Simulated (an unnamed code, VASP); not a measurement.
## Sn: VASP beside the unnamed code

The input INCAR:

```
ALGO = Fast ; EDIFF = 1E-6
ENCUT = 520 ; GGA = PS
ISIF = 2 ; ISMEAR = 0
LASPH = T ; LCHARG = F
LREAL = F ; LWAVE = F
NBANDS = 21 ; NELM = 100
PREC = Accurate ; SIGMA = 0.15
```

File KPOINTS:

```
k-points
0
Gamma
  16 16 16
```

File POSCAR:

```
Sn
1.0
    0.0000000000      3.1399481086      3.0091169374
    3.1399481086      0.0000000000      3.0091169374
    3.1399481086      3.1399481086      0.0000000000
Sn
2
Direct
    0.5000000000      0.5000000000      0.5000000000
    0.7500000000      0.7500000000      0.7500000000
```

Input for the unnamed code:

```yaml
crystal:
  lattice:
    - [0.0, 3.1399481086, 3.0091169374]
    - [3.1399481086, 0.0, 3.0091169374]
    - [3.1399481086, 3.1399481086, 0.0]
  atoms:
    - { symbol: Sn, position: [0.5, 0.5, 0.5] }
    - { symbol: Sn, position: [0.75, 0.75, 0.75] }
basis:
  ecutwfc: 420
kpoints:
  mp_grid: { grid: [16, 16, 16] }
hamiltonian:
  xc: pbesol
scf:
  occupations: { method: gaussian, width: 0.15 }
output:
  forces: true
  stress: true
  eigenvalues: true
```

Change from the starting cell: strain -0.040 along x and y, -0.080 along z, atoms carried along.

Alike in both runs: task single point; functional PBEsol; k mesh 16 × 16 × 16; occupations gaussian, width 0.15 eV; no spin polarisation.

```csv
,VASP,unnamed code
version,VASP 6.6.1,unnamed code
potentials or method,"VASP PAW PBE potentials, release 64 (Sn_d)","scalar-relativistic, plane waves, PAW"
plane-wave cutoff (eV),520,420
valence electrons in the cell,28,28
```

|  | VASP | unnamed code | unnamed code less VASP |
| --- | --- | --- | --- |
| gap on the k mesh at the Fermi level (eV) | none | none | - |
| pressure (GPa) | 10.0 | 10.1 | +0.09 |
| traceless stress, the component that is largest in VASP (GPa) | 0.70 | 0.70 | +0.002 |

VASP's potentials were made for PBE, not for PBEsol. A gap of «none» marks a metal or a gap that the smearing closes.

Run times:

- unnamed code: 4.4 s of wall time on 2 threads of an Intel Xeon 6975P-C (Granite Rapids), started by `dft run input.yaml --threads 2 --pin off --max-ram 5120MiB --backend cpu --events-out ev --progress --plain --runs-dir out`.

Each run was timed once on a host shared with other jobs, which can slow it. A time includes anything else that the run computed. The unnamed code was a development build.
